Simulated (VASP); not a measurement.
Here is a VASP 6.6.1 calculation.

INCAR

```
SYSTEM = Te
  ALGO = Normal
  EDIFF = 1E-7
  EDIFFG = -0.01
  ENCUT = 600
  GGA = PE
  IBRION = 2
  ISIF = 4
  ISMEAR = 0
  IVDW = 12
  LASPH = .True.
  LCHARG = .False.
  LREAL = .False.
  LWAVE = .False.
  NELM = 100
  NSW = 50
  PREC = Accurate
  SIGMA = 0.1
```

KPOINTS

```
k-points
0
Gamma
  12 12 8
  0 0 0
```

Contents of POSCAR:

```
Te
1.0
    4.5005940417      0.0000000000      0.0000000000
   -2.2502970209      3.8976287722      0.0000000000
    0.0000000000      0.0000000000      6.0419504452
Te
3
Direct
    0.2740546255      0.0000000000      0.1666666667
    0.0000000000      0.2740546255      0.8333333333
    0.7259453745      0.7259453745      0.5000000000
```

Potentials or basis: VASP PAW PBE potentials, release 64 (Te).

The run is started by

```bash
$ cat potpaw_PBE.64/Te/POTCAR > POTCAR
$ mpirun -np 1 vasp_std > vasp.out
```

(1) Predict the band gap on the k mesh.

(2) What does it give for the dispersion energy per atom?

## Answers

(1) 0.23 eV.

(2) -0.412 eV.

Caveat: spin-orbit coupling is left out, which moves the levels of the heavy elements.

Run time: the PBE+D3(BJ) cell relaxation behind this (3 atoms in its input) took 6.8 min of wall time on one MPI rank of Intel Xeon Platinum 8488C (Sapphire Rapids). The host was shared with other jobs.
